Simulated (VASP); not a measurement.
# Ga3AsP2 (Imm2) in VASP: settings compared, part 3 of 3

VASP 6.6.1. Earlier steps stand in the parts before.

### Step 5. Single point, PBE

INCAR

```
SYSTEM = Ga3AsP2
PREC = Accurate ; ENCUT = 520
EDIFF = 1E-7 ; ISMEAR = -1
SIGMA = 0.02 ; LREAL = .FALSE.
LASPH = .TRUE. ; NELM = 60
ALGO = Normal ; ISIF = 2
LWAVE = .FALSE. ; LCHARG = .TRUE.
GGA = PE ; LELF = .TRUE.
LVHAR = .TRUE. ; NBANDS = 36
```

KPOINTS

```
regular mesh
0
G
  8 8 8
  0 0 0
```

POSCAR

```
Ga3AsP2
1.0
   -1.9520172128      5.8562300915      2.7607697518
    1.9520172128     -5.8562300915      2.7607697518
    1.9520172128      5.8562300915     -2.7607697518
P Ga As
2 3 1
Direct
    0.3329121609      0.0003232397      0.3325889212
    0.6677343185      0.0003232397      0.6674110788
    0.5733770216      0.7443968153      0.8289802063
    0.9154166090      0.7443968153      0.1710197937
    0.2613419616      0.7613419616      0.5000000000
   -0.0007820714     -0.0007820714      0.0000000000
```

Potentials or basis: VASP PAW PBE potentials, release 64 (P, Ga_d, As).

On the command line:

```sh
> cat potpaw_PBE.64/P/POTCAR potpaw_PBE.64/Ga_d/POTCAR potpaw_PBE.64/As/POTCAR > POTCAR
> mpirun -np 1 vasp_std > vasp.out
```

OUTCAR:

```text
SYSTEM = Ga3AsP2
   PREC = Accurate
   ENCUT = 520
   EDIFF = 1E-7
   ISMEAR = -1
   LREAL = .FALSE.
   LASPH = .TRUE.
   NELM = 60
   ISIF = 2
   GGA = PE

 ion  position               nearest neighbor table
   1  0.333  0.000  0.333-   4 2.36   5 2.36   3 2.37   3 2.37
   2  0.668  0.000  0.667-   3 2.36   5 2.36   4 2.37   4 2.37
   3  0.573  0.744  0.829-   2 2.36   1 2.37   1 2.37   6 2.45
   4  0.915  0.744  0.171-   1 2.36   2 2.37   2 2.37   6 2.45
   5  0.261  0.761  0.500-   1 2.36   2 2.36   6 2.43   6 2.43
   6  0.999  0.999  0.000-   5 2.43   5 2.43   4 2.45   3 2.45

  LATTYP: Found a body centered orthorhombic cell.
 ALAT       =     3.9040344256
 B/A-ratio  =     1.4143162948
 C/A-ratio  =     3.0000914198

  Lattice vectors:

 A1 = (  -1.9520172128,   5.8562300915,  -2.7607697518)
 A2 = (   1.9520172128,   5.8562300915,   2.7607697518)
 A3 = (   1.9520172128,  -5.8562300915,  -2.7607697518)

Analysis of symmetry for initial positions (statically):
=====================================================================
 Subroutine PRICEL returns:
 Original cell was already a primitive cell.

 Routine SETGRP: Setting up the symmetry group for a
 body centered orthorhombic supercell.

 Subroutine GETGRP returns: Found  4 space group operations
 (whereof  4 operations were pure point group operations)
 out of a pool of  8 trial point group operations.

The static configuration has the point symmetry C_2v.

Analysis of symmetry for dynamics (positions and initial velocities):
=====================================================================
 Subroutine PRICEL returns:
 Original cell was already a primitive cell.

 Routine SETGRP: Setting up the symmetry group for a
 body centered orthorhombic supercell.
[... 129 lines left out ...]
   EFERMI_NEDOS =   21; number of points for ismear=-14 and -15
   IALGO  =     38    algorithm
   IMIX   =      4    mixing-type and parameters
     AMIX     =   0.40;   BMIX     =  1.00
     AMIX_MAG =   1.60;   BMIX_MAG =  1.00
  volume/ion in A,a.u.               =      21.04       141.98
  Fermi-wavevector in a.u.,A,eV,Ry     =   1.233508  2.330993 20.701848  1.521543
  Thomas-Fermi vector in A             =   2.368236
   LORBIT       =      0    0 simple, 1 ext, 2 COOP (PROOUT), +10 PAW based schemes
   GGA     = PE    functional components
   LHFCALC =     F    Hartree Fock is set to
   AEXX    =    0.0000 exact exchange contribution
   IVDW    =     0    specifies the selected vdW correction
   LEPSILON=     F    determine dielectric tensor
   LRPA    =     F    only Hartree local field effects (RPA)
 non-spin polarized calculation
  energy-cutoff  :      520.00
  volume of cell :      126.24
 maximum number of plane-waves:      3434
   NGX = 25   NGY = 25   NGZ = 25

 number of electron      53.9999998 magnetization

 Free energy of the ion-electron system (eV)
  ---------------------------------------------------
  ext. energy  EPLUGINS =         0.00000000
  ---------------------------------------------------
  free energy    TOTEN  =       -26.46259997 eV

  energy without entropy =      -26.46259997  energy(sigma->0) =      -26.46259997

 E-fermi :   4.7930     XC(G=0):  -9.7449

 val. band max:        4.4279335412   @ k =   0.0000   0.0000   0.0000
 cond. band min:       5.7422132298   @ k =   0.0000   0.0000   0.0000
 fundamental gap:      1.3142796886
 Fermi energy:         4.7930097333

 k-point     1 :       0.0000    0.0000    0.0000
  band No.  band energies     occupation
      1     -10.3553      2.00000
      2     -10.3496      2.00000
      3     -10.2646      2.00000
      4     -10.2645      2.00000
      5     -10.2586      2.00000
      6     -10.2248      2.00000
[... 925 lines left out ...]
     35       9.8749      0.00000
     36      10.1117      0.00000

 [... further k-points ...]

------------------------ aborting loop because EDIFF is reached ----------------------------------------

  FORCE on cell =-STRESS in cart. coord.  units (eV):
  Direction    XX          YY          ZZ          XY          YZ          ZX
  --------------------------------------------------------------------------------------
  -------------------------------------------------------------------------------------
  Total        2.0791180      2.0757572      2.0817792      0.0000000      0.0000000      0.0000000
  in kB       26.3874710     26.3448161     26.4212458      0.0000000      0.0000000      0.0000000
  external PRESSURE =      26.3845110 kB  Pullay stress =       0.0000000 kB

 VOLUME and BASIS-vectors are now :
 -----------------------------------------------------------------------------
  energy-cutoff  :      520.00
  volume of cell :      126.24
      direct lattice vectors                 reciprocal lattice vectors
    -1.952017213  5.856230091  2.760769752     0.000000000  0.085379159  0.181108910
     1.952017213 -5.856230091  2.760769752     0.256145282  0.000000000  0.181108910
     1.952017213  5.856230091 -2.760769752     0.256145282  0.085379159  0.000000000

 POSITION                                       TOTAL-FORCE (eV/Angst)
 -----------------------------------------------------------------------------------
      0.00000      3.89543      0.00178         0.000000     -0.000591      0.004559
      0.00000      7.81703      0.00178        -0.000000      0.000591      0.004559
      1.95202      3.85317      1.34945        -0.000000     -0.046358     -0.033981
      0.00000      2.00306      4.11022        -0.000000      0.046358     -0.033981
      1.95202     -0.00000      1.44301         0.000000     -0.000000      0.072983
      0.00000      0.00000      5.51722        -0.000000      0.000000     -0.014138
 -----------------------------------------------------------------------------------
    total drift:                                0.000001     -0.000001      0.000473

  FREE ENERGIE OF THE ION-ELECTRON SYSTEM (eV)
  ---------------------------------------------------
  free  energy   TOTEN  =       -26.4625999688 eV

  energy  without entropy=      -26.4625999688  energy(sigma->0) =      -26.46259997
```

OSZICAR:

```text
N       E                     dE             d eps       ncg     rms          rms(c)
DAV:   1     0.429851599420E+03    0.42985E+03   -0.25258E+04  7112   0.222E+03
DAV:   2     0.359621131701E+02   -0.39389E+03   -0.37928E+03  7224   0.536E+02
DAV:   3    -0.241108998288E+02   -0.60073E+02   -0.58579E+02  8092   0.153E+02
DAV:   4    -0.270723568134E+02   -0.29615E+01   -0.29451E+01  8376   0.341E+01
DAV:   5    -0.271563396355E+02   -0.83983E-01   -0.83866E-01  9088   0.554E+00    0.672E+00
DAV:   6    -0.265232575514E+02    0.63308E+00   -0.11420E+00  9816   0.130E+01    0.400E+00
DAV:   7    -0.264606457031E+02    0.62612E-01   -0.55867E-01  7724   0.348E+00    0.164E+00
DAV:   8    -0.264631020085E+02   -0.24563E-02   -0.10282E-01  8612   0.388E+00    0.226E-01
DAV:   9    -0.264620007346E+02    0.11013E-02   -0.15829E-02  9364   0.211E+00    0.877E-02
DAV:  10    -0.264623230803E+02   -0.32235E-03   -0.23256E-03  8652   0.611E-01    0.509E-02
DAV:  11    -0.264625589493E+02   -0.23587E-03   -0.50264E-04  8256   0.279E-01    0.243E-02
DAV:  12    -0.264625928979E+02   -0.33949E-04   -0.10012E-04  7916   0.135E-01    0.112E-02
DAV:  13    -0.264625992672E+02   -0.63692E-05   -0.22538E-05  8316   0.599E-02    0.513E-03
DAV:  14    -0.264625997013E+02   -0.43416E-06   -0.42861E-06  9148   0.356E-02    0.249E-03
DAV:  15    -0.264625999464E+02   -0.24512E-06   -0.15723E-06  8892   0.106E-02    0.907E-04
DAV:  16    -0.264625999688E+02   -0.22386E-07   -0.98592E-08  4732   0.530E-03
   1 F= -.26462600E+02 E0= -.26462600E+02  d E =-.326559E-10
```

stdout:

```text
POSCAR found type information on POSCAR P GaAs
 POSCAR found :  3 types and       6 ions
 scaLAPACK will be used
 LDA part: xc-table for (Slater+PW92), standard interpolation
 POSCAR, INCAR and KPOINTS ok, starting setup
 FFT: planning ... GRIDC
 FFT: planning ... GRID_SOFT
 FFT: planning ... GRID
 WAVECAR not read
 entering main loop
```

It took 20 min on 1 thread of Oxide Virtual Turin-like, shared host; peak memory 0.57 GiB.

Results:

```yaml
Free_energy: -26.4626 eV
Pressure: 2.6 GPa
Largest_force: 0.073 eV/Å
Band_gap_on_the_k_mesh: 1.31 eV
```

Forces on the atoms (eV/Å):
```
P    0.000 -0.001  0.005
P    0.000  0.001  0.005
Ga   0.000 -0.046 -0.034
Ga   0.000  0.046 -0.034
Ga   0.000  0.000  0.073
As   0.000  0.000 -0.014
```

Levels at points of the mesh, in eV from the valence-band top:
```csv
k point,band 25,band 26,band 27,band 28,band 29,band 30
"(0.00, 0.00, 0.00)",-0.06,-0.05,0.00,1.31,2.18,2.55
"(0.50, 0.00, 0.00)",-1.61,-1.16,-0.98,1.38,2.53,2.76
"(0.00, 0.50, 0.00)",-2.44,-1.17,-1.16,1.38,3.74,3.79
"(0.50, 0.50, 0.00)",-2.70,-2.18,-1.96,1.53,1.72,3.51
"(0.50, 0.50, 0.50)",-2.09,-0.77,-0.31,1.53,1.69,2.86
```

A k mesh can miss the band edges.

### Step 6. Single point, PBE

This run uses another cell than the first one, of 21.76 Å³/atom.

INCAR

```
SYSTEM = Ga3AsP2
PREC = Accurate
ENCUT = 520
EDIFF = 1E-7
ISMEAR = -1
SIGMA = 0.02
LREAL = .False.
LASPH = .True.
NELM = 80
ALGO = Normal
ISIF = 2
LWAVE = .False.
LCHARG = .False.
GGA = PE
NBANDS = 36
```

KPOINTS

```
regular mesh
0
Gamma
  8 8 8
  0 0 0
```

POSCAR

```
Ga3AsP2
1.0
   -1.9739359017      5.9219837168      2.7918459115
    1.9739359017     -5.9219837168      2.7918459115
    1.9739359017      5.9219837168     -2.7918459115
P Ga As
2 3 1
Direct
    0.3328875919      0.0003382925      0.3325492995
    0.6677889930      0.0003382925      0.6674507005
    0.5727725965      0.7440926436      0.8286799528
    0.9154126908      0.7440926436      0.1713200472
    0.2619507994      0.7619507994      0.5000000000
   -0.0008126716     -0.0008126716      0.0000000000
```

Potentials or basis: VASP PAW PBE potentials, release 64 (P, Ga_d, As).

On the command line:

```sh
> cat potpaw_PBE.64/P/POTCAR potpaw_PBE.64/Ga_d/POTCAR potpaw_PBE.64/As/POTCAR > POTCAR
> mpirun -np 1 vasp_std > vasp.out
```

Wall time 20 min (1 thread of Oxide Virtual Turin-like, shared host); peak memory 0.62 GiB.

Results (log left out):

| Quantity | Value |
| --- | --- |
| Free energy | -26.4984 eV |
| Pressure | 0.1 GPa |
| Largest force | 0.017 eV/Å |
| Band gap on the k mesh | 1.04 eV |

Forces on the atoms (eV/Å):
```
P    0.000 -0.001 -0.001
P    0.000  0.001 -0.001
Ga   0.000 -0.012 -0.007
Ga   0.000  0.012 -0.007
Ga   0.000  0.000  0.017
As   0.000  0.000 -0.001
```

Levels at points of the mesh, in eV from the valence-band top:
```csv
k point,band 25,band 26,band 27,band 28,band 29,band 30
"(0.00, 0.00, 0.00)",-0.06,-0.06,0.00,1.04,2.17,2.55
"(0.50, 0.00, 0.00)",-1.55,-1.12,-0.92,1.27,2.49,2.72
"(0.00, 0.50, 0.00)",-2.33,-1.12,-1.11,1.28,3.65,3.69
"(0.50, 0.50, 0.00)",-2.59,-2.09,-1.87,1.59,1.74,3.45
"(0.50, 0.50, 0.50)",-2.00,-0.76,-0.29,1.59,1.70,2.72
```

### Step 7. Summary

| level | cell | smearing | gap on the mesh (eV) | pressure (GPa) | largest force (eV/Å) |
| --- | --- | --- | --- | --- | --- |
| PBE | a = 6.762 Å, angles 146.4, 60.0, 131.8°, 6 atoms, atomic positions A | fermi-dirac 0.02 eV | 1.31 | 2.6 | 0.07 |
| PBE | a = 6.838 Å, angles 146.4, 60.0, 131.8°, 6 atoms, atomic positions B | fermi-dirac 0.02 eV | 1.04 | 0.1 | 0.02 |
| r2SCAN | a = 6.762 Å, angles 146.4, 60.0, 131.8°, 6 atoms, atomic positions A | gaussian 0.01 eV | 1.74 | 0.0 | 0.01 |

Alike in all rows: task single point; potentials or basis VASP PAW PBE potentials, release 64 (P, Ga_d, As); no spin polarisation; k mesh 8 × 8 × 8; cutoff (eV) 520.

Caveats: the PAW data sets were made with another functional, which shifts forces and pressure a little (at least some runs).

Total energies depend on the potentials used, so only differences within one code and one set of settings carry meaning.
